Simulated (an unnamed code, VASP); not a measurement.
**One calculation of YbNi4, two programs**

The input INCAR:

```
ALGO = Normal ; EDIFF = 1E-7
ENCUT = 520 ; GGA = PE
ISIF = 2 ; ISMEAR = -1
LASPH = True ; LCHARG = False
LREAL = False ; LWAVE = False
NBANDS = 40 ; NELM = 100
PREC = Accurate ; SIGMA = 0.1
```

File KPOINTS:

```
k-points
0
Gamma
  6 6 6
```

File POSCAR:

```
YbNi4
1.0
    0.0000000000      3.8542002200      0.0000000000
    3.8542002200      0.0000000000      0.0000000000
    1.9271001100      1.9271001100     -4.6674715200
Ni Yb
4 1
Direct
    0.3800000000      0.3800000000      0.2400000000
    0.6200000000      0.6200000000      0.7600000000
    0.7500000000      0.2500000000      0.5000000000
    0.2500000000      0.7500000000      0.5000000000
    0.0000000000      0.0000000000      0.0000000000
```

Input for the unnamed code:

```yaml
crystal:
  lattice:
    - [0.0, 3.85420022, 0.0]
    - [3.85420022, 0.0, 0.0]
    - [1.92710011, 1.92710011, -4.66747152]
  atoms:
    - { symbol: Ni, position: [0.38, 0.38, 0.24] }
    - { symbol: Ni, position: [0.62, 0.62, 0.76] }
    - { symbol: Yb, position: [0.0, 0.0, 0.0] }
    - { symbol: Ni, position: [0.75, 0.25, 0.5] }
    - { symbol: Ni, position: [0.25, 0.75, 0.5] }
kpoints:
  mp_grid: { grid: [6, 6, 6], shift: [0, 0, 0] }
magnetization:
  spin_polarized: false
scf:
  occupations: { method: fermi_dirac }
  lower_state_search: "off"
  max_iter: 200
hamiltonian:
  pseudopotentials: { kind: paw }
  xc: pbe
basis:
  ecutwfc: 420
  fft_grid_basis: typed
output:
  forces: true
  stress: true
  eigenvalues: true
  bader: true
  populations: true
  elf: true
  write_potential: true
  volumetric_format: npy
  dos:
    e_range: [-12, 8]
    de: 0.05
    projected: { site_lists: { Ni: [Ni], Yb: [Yb] } }
checkpoint:
  read: saved_state
```

Alike in both runs: task single point; functional PBE; k mesh 6 × 6 × 6; no spin polarisation.

|  | VASP | unnamed code |
| --- | --- | --- |
| version | VASP 6.6.1 | unnamed code |
| potentials or method | VASP PAW PBE potentials, release 64 (Ni, Yb), cutoff 520 eV | PAW plane waves |
| occupations | fermi-dirac, width 0.1 eV | fermi-dirac |
| valence electrons in the cell | 64 | 96 |

|  | VASP | unnamed code | unnamed code less VASP |
| --- | --- | --- | --- |
| pressure (GPa) | 8.8 | 9.1 | +0.29 |
| rms of the force components (eV/Å) | 0.282 | 0.289 | +0.0063 |

VASP's potentials hold 64 valence electrons a cell and the unnamed code's 96, so a difference there can come from the potentials and not from the codes.

Neither program's run includes spin-orbit coupling.
